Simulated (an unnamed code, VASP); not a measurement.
**One calculation of CdF2, two programs**

```
CELL_PARAMETERS angstrom
0.00000 2.69400 2.69400
2.69400 0.00000 2.69400
2.69400 2.69400 0.00000
ATOMIC_POSITIONS crystal
Cd 0.00000 0.00000 0.00000
F 0.75000 0.75000 0.75000
F 0.25000 0.25000 0.25000
```

Alike in both runs: task relaxation of cell and atoms; functional LDA; k mesh 9 × 9 × 9; occupations fermi-dirac, width 0.05 eV; no spin polarisation.

|  | VASP | unnamed code |
| --- | --- | --- |
| version | VASP 6.6.1 | unnamed code |
| potentials or method | VASP PAW LDA potentials, release 64 (Cd, F) | unnamed-code PAW |
| plane-wave cutoff (eV) | 600 | 420 |
| valence electrons in the cell | 26 | 34 |

```tsv
	VASP	unnamed code	unnamed code less VASP
gap on the k mesh at the Fermi level, each at its own relaxed structure (eV)	2.98	3.02	+0.042
relaxed volume (Å³/atom)	12.48	12.39	-0.095
relaxed length of the cell vector where the two differ most in proportion (Å)	3.756	3.746	-0.0095
```

LDA's correlation is that of Perdew and Zunger in VASP and of Perdew and Wang (1992) in the unnamed code. VASP's potentials hold 26 valence electrons a cell and the unnamed code's 34, so a difference there can come from the potentials and not from the codes.

Noted on the unnamed code's run: odd divisions of the mesh miss points on the zone boundary, where band edges often lie, so the gap on the mesh can be too wide; the plane-wave basis is chosen anew once the cell has moved, so the energies of steps on either side of that aren't comparable.

Time and hardware:

|  | VASP | unnamed code |
| --- | --- | --- |
| wall time | not given | 1.8 s |
| run on | 1 core | 2 threads |
| processor | Intel Xeon 8259CL | AMD EPYC 9R45 (Zen 5) |
| launch command | `mpirun -np 1 vasp_std > vasp.out` | `dft run input.yaml --threads 2 --pin off --max-ram 5632MiB --backend cpu --events-out ev --progress --plain --runs-dir out` |

Each time is that of a single run on a shared host, so it is rough. The unnamed code's time covers its whole relaxation, of 6 steps. The unnamed code was a development build.
